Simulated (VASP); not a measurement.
Here is a VASP 6.6.1 calculation.

Contents of INCAR:

```
SYSTEM = TaBiO
PREC     = Accurate       ! precision mode
ENCUT    = 600            ! plane-wave cutoff, eV
EDIFF    = 1E-7           ! SCF threshold, eV
ISMEAR   = 0              ! smearing method
SIGMA    = 0.15           ! smearing width, eV
LREAL    = .FALSE.        ! projectors in reciprocal space
LASPH    = .TRUE.         ! aspherical terms in the spheres
NELM     = 120            ! most SCF steps
ALGO     = Normal         ! electronic algorithm
ISIF     = 3              ! what is computed and relaxed
LWAVE    = .FALSE.        ! write WAVECAR
LCHARG   = .FALSE.        ! write CHGCAR
GGA      = PE             ! functional
IBRION   = 2              ! ionic algorithm
NSW      = 36             ! ionic steps
EDIFFG   = -0.08          ! ionic threshold
GGA_COMPAT= .FALSE.      
NELMIN   = 4
```

KPOINTS

```
Automatic mesh
0
G
  4 4 3
  0 0 0
```

POSCAR

```
TaBiO
1.0
    2.5522611500     -2.5884483300      0.0000000000
    2.5522611500      2.5884483300      0.0000000000
   -2.1901340700      0.0000000000      4.8172084000
Ta Bi O
1 1 1
Direct
    0.0000000000      0.0000000000      0.0000000000
    0.5000000000      0.5000000000      0.0000000000
    0.5000000000      0.5000000000      0.5000000000
```

Potentials or basis: VASP PAW PBE potentials, release 64 (Ta_pv, Bi_d, O).

Command:

```console
$ cat potpaw_PBE.64/Ta_pv/POTCAR potpaw_PBE.64/Bi_d/POTCAR potpaw_PBE.64/O/POTCAR > POTCAR
$ mpirun -np 1 vasp_std > vasp.out
```

What does it give for the relaxed volume?

20.82 Å³/atom.

Predict the band gap on the k mesh.

zero (filled and empty bands overlap).

Estimate the space group after relaxing (to 0.1 Å).

C2/m (No. 12).

The path:
| step | energy change (eV) | largest force (eV/Å) | pressure (GPa) | volume (Å³) |
| --- | --- | --- | --- | --- |
| 1 | 0.0000 | 0.0000 | 14.48 | 63.65 |
| 2 | -2.1896 | 0.0000 | -16.81 | 79.30 |
| 3 | -2.2101 | 0.0000 | -13.67 | 75.38 |
| 4 | -5.1147 | 0.0000 | 1.62 | 60.68 |
| 5 | -5.1284 | 0.0000 | 4.55 | 59.88 |
| 6 | -4.6472 | 0.0000 | 25.58 | 58.38 |
| 7 | -5.3685 | 0.0000 | 8.91 | 59.55 |
| 8 | -5.5991 | 0.0000 | -9.34 | 67.07 |
| 9 | -5.7367 | 0.0000 | -4.11 | 64.10 |
| 10 | -5.7859 | 0.0000 | 1.17 | 62.24 |
| 11 | -5.7995 | 0.0000 | -0.74 | 62.82 |
| 12 | -5.7995 | 0.0000 | -0.81 | 62.85 |
| 13 | -5.8007 | 0.0000 | 0.29 | 62.29 |
| 14 | -5.8009 | 0.0000 | -0.03 | 62.45 |

Caveat: the k points lie up to 0.48 Å⁻¹ apart in the final cell; a cell axis changed by over 15 % at a fixed basis, so the end point is rough; spin-orbit coupling is left out, which moves the levels of the heavy elements.

Time and hardware: the PBE cell relaxation behind this (3 atoms in its input) took 5.3 min on one MPI rank of Intel Xeon 8481C. The host was shared, so the time is rough.
